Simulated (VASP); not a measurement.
# GaN (Cmc2_1) in VASP: single point with PBE

Aim: the single point of GaN with PBE.

Program: VASP 6.6.1. These are calculated values, not measurements. Logs are shortened: lines on timing, memory, paths and dates and some standing lists are left out, and cuts for length are marked.

## 1. The cell of the first run

Symmetry: Cmc2_1, No. 36, orthorhombic system. The conventional cell has a = 3.218 Å, b = 22.298 Å, c = 5.243 Å, α = 90.00°, β = 90.00°, γ = 90.00°. Within 2.6 Å of Ga (site symmetry m) lie 4 N at 1.97 to 1.98 Å. Ga (site symmetry m) has 5 N at 1.97 to 2.54 Å within 2.6 Å. Ga (site symmetry m) has 4 N at 1.97 to 1.98 Å within 2.6 Å. Ga (site symmetry m) has 4 N at 1.97 to 1.98 Å within 2.6 Å. N (site symmetry m) has 4 Ga at 1.97 to 1.98 Å within 2.6 Å. Within 2.6 Å of N (site symmetry m) lie 5 Ga at 1.97 to 2.54 Å. Within 2.6 Å of N (site symmetry m) lie 4 Ga at 1.97 to 1.98 Å. N (site symmetry m) has 4 Ga at 1.97 to 1.98 Å within 2.6 Å.

## 2. Single point, PBE

Contents of INCAR:

```
SYSTEM = GaN
  PREC = Accurate
  ENCUT = 520
  EDIFF = 1E-6
  ISMEAR = 0
  SIGMA = 0.05
  LREAL = Auto
  LASPH = .True.
  NELM = 80
  ALGO = Normal
  ISIF = 2
  LWAVE = .False.
  LCHARG = .False.
  GGA = PE
  NBANDS = 86
  ISYM = 0
```

Contents of KPOINTS:

```
regular mesh
0
Gamma
  8 5 3
  0 0 0
```

Contents of POSCAR:

```
GaN
1.0
    1.6092144556     -2.7872411973      0.0000000000
    0.0000000000      0.0000000000     -5.2430304416
   10.4598939611      4.1808617961      0.0000000000
Ga N
8 8
Direct
    0.0833333334      0.0008683130      0.8333333333
    0.9583333334      0.0008683130      0.0833333333
    0.3333333334      0.0008683130      0.3333333333
   -0.2916666666      0.0008683130      0.5833333333
    0.5416666667      0.5008683130      0.9166666667
    0.4166666667      0.5008683130      0.1666666667
    0.7916666667      0.5008683130      0.4166666667
    0.1666666667      0.5008683130      0.6666666667
    0.0833333334      0.6241316870      0.8333333333
    0.9583333334      0.6241316870      0.0833333333
    0.3333333334      0.6241316870      0.3333333333
   -0.2916666666      0.6241316870      0.5833333333
    0.5416666667      0.1241316870      0.9166666667
    0.4166666667      0.1241316870      0.1666666667
    0.7916666667      0.1241316870      0.4166666667
    0.1666666667      0.1241316870      0.6666666667
```

Potentials or basis: VASP PAW PBE potentials, release 64 (Ga_d, N).

Run with:

```console
cat potpaw_PBE.64/Ga_d/POTCAR potpaw_PBE.64/N/POTCAR > POTCAR
mpirun -np 1 vasp_std > vasp.out
```

OUTCAR:

```text
SYSTEM = GaN
   PREC = Accurate
   ENCUT = 520
   EDIFF = 1E-6
   ISMEAR = 0
   LREAL = Auto
   LASPH = .True.
   NELM = 80
   ISIF = 2
   GGA = PE
   ISYM = 0

 ion  position               nearest neighbor table
   1  0.083  0.001  0.833-  16 1.97  13 1.97  13 1.97   9 1.98   2 2.79
   2  0.958  0.001  0.083-  14 1.97  14 1.97  10 1.98   1 2.79
   3  0.333  0.001  0.333-  14 1.97  15 1.97  15 1.97  11 1.98
   4  0.708  0.001  0.583-  15 1.97  16 1.97  16 1.97  12 1.98
   5  0.542  0.501  0.917-   9 1.97   9 1.97  13 1.98   6 2.79
   6  0.417  0.501  0.167-  11 1.97  10 1.97  10 1.97  14 1.98   5 2.79
   7  0.792  0.501  0.417-  12 1.97  11 1.97  11 1.97  15 1.98
   8  0.167  0.501  0.667-   9 1.97  12 1.97  12 1.97  16 1.98
   9  0.083  0.624  0.833-   8 1.97   5 1.97   5 1.97   1 1.98
  10  0.958  0.624  0.083-   6 1.97   6 1.97   2 1.98
  11  0.333  0.624  0.333-   6 1.97   7 1.97   7 1.97   3 1.98
  12  0.708  0.624  0.583-   7 1.97   8 1.97   8 1.97   4 1.98
  13  0.542  0.124  0.917-   1 1.97   1 1.97   5 1.98
  14  0.417  0.124  0.167-   3 1.97   2 1.97   2 1.97   6 1.98
  15  0.792  0.124  0.417-   4 1.97   3 1.97   3 1.97   7 1.98
  16  0.167  0.124  0.667-   1 1.97   4 1.97   4 1.97   8 1.98

IMPORTANT INFORMATION: All symmetrisations will be switched off!
NOSYMM: (Re-)initialisation of all symmetry stuff for point group C_1.

----------------------------------------------------------------------------------------

                                     Primitive cell

  volume of cell :     188.1312

  direct lattice vectors                    reciprocal lattice vectors
     1.609214456 -2.787241197  0.000000000     0.116516478 -0.291506885  0.000000000
     0.000000000  0.000000000 -5.243030442     0.000000000  0.000000000 -0.190729390
    10.459893961  4.180861796  0.000000000     0.077677652  0.044847213  0.000000000

  length of vectors
     3.218428911  5.243030442 11.264501189     0.313930492  0.190729390  0.089694426

  position of ions in fractional coordinates (direct lattice)
     0.083333333  0.000868313  0.833333333
     0.958333333  0.000868313  0.083333333
     0.333333333  0.000868313  0.333333333
     0.708333333  0.000868313  0.583333333
     0.541666667  0.500868313  0.916666667
     0.416666667  0.500868313  0.166666667
[... 8 lines left out ...]
     0.791666667  0.124131687  0.416666667
     0.166666667  0.124131687  0.666666667

  ion indices of the primitive-cell ions
   primitive index   ion index
                 1           1
                 2           2
                 3           3
                 4           4
                 5           5
                 6           6
[... 8 lines left out ...]
                15          15
                16          16

----------------------------------------------------------------------------------------

 KPOINTS: regular mesh

Automatic generation of k-mesh.
 Grid dimensions read from file:
 generate k-points for:    8    5    3

 Generating k-lattice:

  Cartesian coordinates                     Fractional coordinates (reciprocal lattice)
     0.014564560 -0.036438361  0.000000000     0.125000000  0.000000000  0.000000000
     0.000000000  0.000000000 -0.038145878     0.000000000  0.200000000  0.000000000
     0.025892551  0.014949071  0.000000000     0.000000000  0.000000000  0.333333333

  Length of vectors
     0.039241311  0.038145878  0.029898142

  Shift w.r.t. Gamma in fractional coordinates (k-lattice)
     0.000000000  0.000000000  0.000000000

 -----------------------------------------------------------------------------
|                                                                             |
|           W    W    AA    RRRRR   N    N  II  N    N   GGGG   !!!           |
|           W    W   A  A   R    R  NN   N  II  NN   N  G    G  !!!           |
|           W    W  A    A  R    R  N N  N  II  N N  N  G       !!!           |
|           W WW W  AAAAAA  RRRRR   N  N N  II  N  N N  G  GGG   !            |
|           WW  WW  A    A  R   R   N   NN  II  N   NN  G    G                |
|           W    W  A    A  R    R  N    N  II  N    N   GGGG   !!!           |
|                                                                             |
|     Your reciprocal lattice and k-lattice belong to different lattice       |
|     classes:                                                                |
|                                                                             |
|        The reciprocal lattice is base centered orthorhombic,                |
|        whereas your k-lattice is simple monoclinic.                         |
|                                                                             |
|     Results are often still useful ...                                      |
|                                                                             |
 -----------------------------------------------------------------------------

 WARNING: IBZKPT: internal override: KBLOWUP is changed to .FALSE.
      ... skipping the blow-up phase ...

 Subroutine IBZKPT returns following result:
 ===========================================

 Found     61 irreducible k-points:

 Following reciprocal coordinates:
            Coordinates               Weight
  0.000000  0.000000  0.000000      1.000000
  0.125000  0.000000  0.000000      2.000000
  0.250000  0.000000  0.000000      2.000000
  0.375000  0.000000  0.000000      2.000000
  0.500000  0.000000  0.000000      1.000000
  0.000000  0.200000  0.000000      2.000000
[... 16 lines left out ...]
  0.125000  0.000000  0.333333      2.000000
  0.250000  0.000000  0.333333      2.000000
 [... further k-points ...]
   k-points           NKPTS =     61   k-points in BZ     NKDIM =     61   number of bands    NBANDS=     86
   number of dos      NEDOS =    301   number of ions     NIONS =     16
   total plane-waves  NPLWV =  80640
   dimension x,y,z NGX =    24 NGY =   40 NGZ =   84
   dimension x,y,z NGXF=    48 NGYF=   80 NGZF=  168
   ions per type =               8   8
   NGX,Y,Z   is equivalent  to a cutoff of  12.40, 12.68, 12.40 a.u.
   NGXF,Y,Z  is equivalent  to a cutoff of  24.79, 25.37, 24.79 a.u.
 SYSTEM =  GaN
   PREC   = accura    normal or accurate (medium, high low for compatibility)
   ISTART =      0    job   : 0-new  1-cont  2-samecut
   ICHARG =      2    charge: 1-file 2-atom 10-const
   ISPIN  =      1    spin polarized calculation?
   LNONCOLLINEAR =      F non collinear calculations
   LSORBIT =      F    spin-orbit coupling
   LASPH  =      T    aspherical Exc in radial PAW
   ENCUT  =  520.0 eV  38.22 Ry    6.18 a.u.   5.98  9.75 20.94*2*pi/ulx,y,z
   NELM   =     80;   NELMIN=  2; NELMDL= -5     # of ELM steps
   EDIFF  = 0.1E-05   stopping-criterion for ELM
   LREAL  =      T    real-space projection
   EDIFFG = 0.1E-04   stopping-criterion for IOM
   NSW    =      0    number of steps for IOM
   IBRION =     -1    ionic relax: 0-MD 1-quasi-New 2-CG
   NFREE  =      0    steps in history (QN), initial steepest desc. (CG)
   ISIF   =      2    stress and relaxation
   ISYM   =      0    0-nonsym 1-usesym 2-fastsym
   POTIM  = 0.5000    time-step for ionic-motion
   TEBEG  =    0.0;   TEEND  =   0.0 temperature during run
   PSTRESS=    0.0 pullay stress
   NELECT =     144.0000    total number of electrons
   NUPDOWN=      -1.0000    fix difference up-down
   EMIN   =  10.00;   EMAX   =-10.00  energy-range for DOS
   EFERMI =   0.00;   METHOD = LEGACY
   ISMEAR =     0;   SIGMA  =   0.05  broadening in eV -4-tet -1-fermi 0-gaus
   EFERMI_NEDOS =   21; number of points for ismear=-14 and -15
   IALGO  =     38    algorithm
   IMIX   =      4    mixing-type and parameters
     AMIX     =   0.40;   BMIX     =  1.00
     AMIX_MAG =   1.60;   BMIX_MAG =  1.00
  volume/ion in A,a.u.               =      11.76        79.35
  Fermi-wavevector in a.u.,A,eV,Ry     =   1.497529  2.829920 30.512351  2.242595
  Thomas-Fermi vector in A             =   2.609406
   LORBIT       =      0    0 simple, 1 ext, 2 COOP (PROOUT), +10 PAW based schemes
   GGA     = PE    functional components
   LHFCALC =     F    Hartree Fock is set to
   AEXX    =    0.0000 exact exchange contribution
   IVDW    =     0    specifies the selected vdW correction
   LEPSILON=     F    determine dielectric tensor
   LRPA    =     F    only Hartree local field effects (RPA)
 non-spin polarized calculation
 Gauss-broadening in eV      SIGMA  =   0.05
  energy-cutoff  :      520.00
  volume of cell :      188.13
 maximum number of plane-waves:      5096
   NGX = 11   NGY = 19   NGZ = 41

 number of electron     143.9999939 magnetization

 Free energy of the ion-electron system (eV)
  ---------------------------------------------------
  ext. energy  EPLUGINS =         0.00000000
  ---------------------------------------------------
  free energy    TOTEN  =       -94.75080930 eV

  energy without entropy =      -94.75080930  energy(sigma->0) =      -94.75080930

 E-fermi :   5.5915     XC(G=0): -11.5595

 val. band max:        5.3500160569   @ k =   0.0000   0.0000   0.0000
 cond. band min:       6.2813727621   @ k =   0.0000   0.0000   0.0000
 fundamental gap:      0.9313567052
 Fermi energy:         5.5914663946

 k-point     1 :       0.0000    0.0000    0.0000
  band No.  band energies     occupation
      1     -10.6875      2.00000
      2     -10.2427      2.00000
      3     -10.2106      2.00000
      4      -9.9584      2.00000
      5      -9.8081      2.00000
      6      -9.7540      2.00000
[... 76 lines left out ...]
     83      12.4330      0.00000
     84      12.7248      0.00000

 k-point     2 :       0.1250    0.0000    0.0000
  band No.  band energies     occupation
      1     -10.5790      2.00000
      2     -10.2125      2.00000
      3     -10.1298      2.00000
      4      -9.9255      2.00000
      5      -9.7897      2.00000
      6      -9.7498      2.00000
[... 1903 lines left out ...]
     83      12.3228      0.00000
     84      12.7741      0.00000

 k-point    24 :       0.2500    0.0000    0.3333
  band No.  band energies     occupation
      1     -10.3082      2.00000
      2     -10.1396      2.00000
      3      -9.9827      2.00000
      4      -9.8479      2.00000
      5      -9.7527      2.00000
      6      -9.7434      2.00000
[... 76 lines left out ...]
     83      12.1944      0.00000
     84      12.5260      0.00000

 [... further k-points ...]

 [bands above 84 left out]

------------------------ aborting loop because EDIFF is reached ----------------------------------------

  FORCE on cell =-STRESS in cart. coord.  units (eV):
  Direction    XX          YY          ZZ          XY          YZ          ZX
  --------------------------------------------------------------------------------------
  -------------------------------------------------------------------------------------
  Total        2.7426190     -3.6283803     -2.2611362      5.5297758      0.0000024      0.0000106
  in kB       23.3569006    -30.9002888    -19.2564608     47.0930978      0.0000205      0.0000905
  external PRESSURE =      -8.9332830 kB  Pullay stress =       0.0000000 kB

 VOLUME and BASIS-vectors are now :
 -----------------------------------------------------------------------------
  energy-cutoff  :      520.00
  volume of cell :      188.13
      direct lattice vectors                 reciprocal lattice vectors
     1.609214456 -2.787241197  0.000000000     0.116516478 -0.291506885  0.000000000
     0.000000000  0.000000000 -5.243030442     0.000000000  0.000000000 -0.190729390
    10.459893961  4.180861796  0.000000000     0.077677652  0.044847213  0.000000000

 POSITION                                       TOTAL-FORCE (eV/Angst)
 -----------------------------------------------------------------------------------
      8.85068      3.25178     -0.00455        -0.566014     -0.328377      0.052895
      2.41382     -2.32270     -0.00455         0.247587      0.141339      0.331925
      4.02304      0.46454     -0.00455         0.105531      0.059302      0.021621
      7.24147      0.46454     -0.00455         0.022516      0.011374     -0.009455
     10.45989      2.32270     -2.62607        -0.247580     -0.141320      0.331933
      2.41382     -0.46454     -2.62607         0.566019      0.328389      0.052893
[... 8 lines left out ...]
      5.63225     -0.46454     -0.65083        -0.007793     -0.004401      0.005171
      7.24147      2.32270     -0.65083        -0.092725     -0.053443     -0.006552
 -----------------------------------------------------------------------------------
    total drift:                                0.000086      0.000002      0.013986

  FREE ENERGIE OF THE ION-ELECTRON SYSTEM (eV)
  ---------------------------------------------------
  free  energy   TOTEN  =       -94.7508093040 eV

  energy  without entropy=      -94.7508093040  energy(sigma->0) =      -94.75080930
```

It took 31 min on 1 thread of Intel Xeon 6975P-C, shared host; peak memory 0.67 GiB.

Results:

| Item | Value |
| --- | --- |
| Free energy | -94.7508 eV |
| Pressure | -0.9 GPa |
| Largest force | 0.657 eV/Å |
| Band gap on the k mesh | 0.93 eV, direct |

Forces on the atoms (eV/Å):
```
Ga  -0.566 -0.328  0.053
Ga   0.248  0.141  0.332
Ga   0.106  0.059  0.022
Ga   0.023  0.011 -0.009
Ga  -0.248 -0.141  0.332
Ga   0.566  0.328  0.053
Ga  -0.022 -0.011 -0.009
Ga  -0.106 -0.059  0.022
N   -0.422 -0.244 -0.166
N   -0.262 -0.151 -0.229
N    0.093  0.053 -0.007
N    0.008  0.004  0.005
N    0.262  0.151 -0.229
N    0.422  0.244 -0.166
N   -0.008 -0.004  0.005
N   -0.093 -0.053 -0.007
```

PBE gaps usually lie below the measured ones, often by a third to a half.
